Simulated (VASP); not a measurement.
Set up this calculation in VASP 6.6.1, as the native input.

```yaml
Task: single point
Functional: PBE
Dispersion: D3(BJ)
Potentials_or_basis: VASP PAW PBE potentials, release 64 (Na_pv, As, Fe)
Cutoff: 520 eV
k_mesh: 10 × 10 × 1
Occupations: gaussian, width 0.05 eV
Spin: no spin polarisation
Dipole_correction: yes
Further_INCAR_settings: ALGO = Normal; EDIFF = 1e-06; NBANDS = 29; NELMDL = -8
```

The structure of NaFeAs lies in POSCAR:

```
NaFeAs
1.0
    3.8150683651      0.0000000000      0.0000000000
    0.0000000000      3.8150683651      0.0000000000
    0.0000000000      0.0000000000     22.9800000000
Na As Fe
2 2 2
Direct
    0.0000000000      0.5000000000      0.3934213801
    0.5000000000      0.0000000000      0.6065786738
    0.5000000000      0.0000000000      0.4423022320
    0.0000000000      0.5000000000      0.5576977360
    0.0000000000      0.0000000000      0.4999999891
    0.5000000000      0.5000000000      0.4999999891
```

These files were run (other wordings do the same):

INCAR

```
SYSTEM = NaFeAs
ALGO = Normal
DIPOL = 0.5 0.5 0.500
EDIFF = 1E-6
ENCUT = 520
GGA = PE
GGA_COMPAT = .FALSE.
IDIPOL = 3
ISIF = 2
ISMEAR = 0
IVDW = 12
LASPH = .TRUE.
LCHARG = .TRUE.
LDIPOL = .TRUE.
LELF = .TRUE.
LREAL = .FALSE.
LVACPOTAV = .TRUE.
LVHAR = .TRUE.
LWAVE = .FALSE.
NBANDS = 29
NELM = 120
NELMDL = -8
PREC = Accurate
SIGMA = 0.05
```

KPOINTS

```
k-points
0
G
  10 10 1
  0 0 0
```

Potentials or basis: VASP PAW PBE potentials, release 64 (Na_pv, As, Fe).

Launch:

```console
$ cat potpaw_PBE.64/Na_pv/POTCAR potpaw_PBE.64/As/POTCAR potpaw_PBE.64/Fe/POTCAR > POTCAR
$ mpirun -np 1 vasp_std > vasp.out
```

It gave:

- Largest force: 0.025 eV/Å
- Band gap on the k mesh: zero (bands 20 and 21 overlap by 0.45 eV)
- Dispersion energy per atom: -0.259 eV

Caveat: the run has no spin polarisation.

Run time: 11 min on 1 thread of Intel Xeon 8259CL, on a shared host, peak memory 0.48 GiB.
